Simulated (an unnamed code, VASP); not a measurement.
## Zn in VASP and in the unnamed code

INCAR

```
ALGO = Normal
EDIFF = 1E-8
ENCUT = 520
ISIF = 2
ISMEAR = -1
LASPH = True
LCHARG = False
LEFG = True
LREAL = False
LWAVE = False
NBANDS = 19
NELM = 80
PREC = Accurate
SIGMA = 0.05
```

File KPOINTS:

```
k-points
0
Gamma
  12 12 7
```

Contents of POSCAR:

```
Zn
1.0
    2.7850770257      0.0000000000      0.0000000000
   -1.3925385129      2.4119474558      0.0000000000
    0.0000000000      0.0000000000      4.5118247817
Zn
2
Direct
    0.2733333333      0.6366666667      0.2050000000
    0.7266666667      0.3633333333      0.7950000000
```

Input for the unnamed code:

```yaml
crystal:
  lattice:
    - [2.7850770257, 0.0, 0.0]
    - [-1.3925385129, 2.4119474558, 0.0]
    - [0.0, 0.0, 4.5118247817]
  atoms:
    - { symbol: Zn, position: [0.2733333333, 0.6366666667, 0.205] }
    - { symbol: Zn, position: [0.7266666667, 0.3633333333, 0.795] }
kpoints:
  mp_grid: { grid: [12, 12, 7] }
scf:
  occupations: { method: fermi_dirac, width: 0.05 }
hamiltonian:
  xc: lda
  pseudopotentials: { kind: paw }
output:
  forces: true
  stress: true
  eigenvalues: true
  efg: { contact_densities: true }
  populations: true
  write_density: true
  write_potential: true
  elf: true
  volumetric_format: npy
```

Change from the starting cell: shortest bond scaled by 0.82, PAW files.

Alike in both runs: task electric field gradients; functional LDA; k mesh 12 × 12 × 7; occupations fermi-dirac, width 0.05 eV; no spin polarisation.

```csv
,VASP,unnamed code
version,VASP 6.6.1,unnamed code
potentials or method,"VASP PAW LDA potentials, release 64 (Zn)","PAW with the unnamed code's default frozen-core files, scalar-relativistic"
plane-wave cutoff (eV),520,420
valence electrons in the cell,24,24
```

```csv
,VASP,unnamed code,unnamed code less VASP
pressure (GPa),-1.2,-1.8,-0.58
"traceless stress, the component that is largest in VASP (GPa)",5.11,4.99,-0.124
rms of the force components (eV/Å),1.121,1.089,-0.0324
size of Vzz on the site where it differs most (V/Å²),16.2,14.7,-1.48
```

LDA's correlation is that of Perdew and Zunger in VASP and of Perdew and Wang (1992) in the unnamed code. Atom by atom the forces differ by 0.032 eV/Å (rms over components).

How long it took:

- unnamed code: 11 s of wall time on 1 thread of an Arm Neoverse V1, started by `dft run input.yaml --threads 1 --pin off --max-ram 2048MiB --backend cpu --events-out ev --progress --plain --runs-dir out`.

Each run was timed once on a host shared with other jobs, which can slow it. A run may also have computed things that aren't shown. The unnamed code was a development build. These times show the scale of the cost.
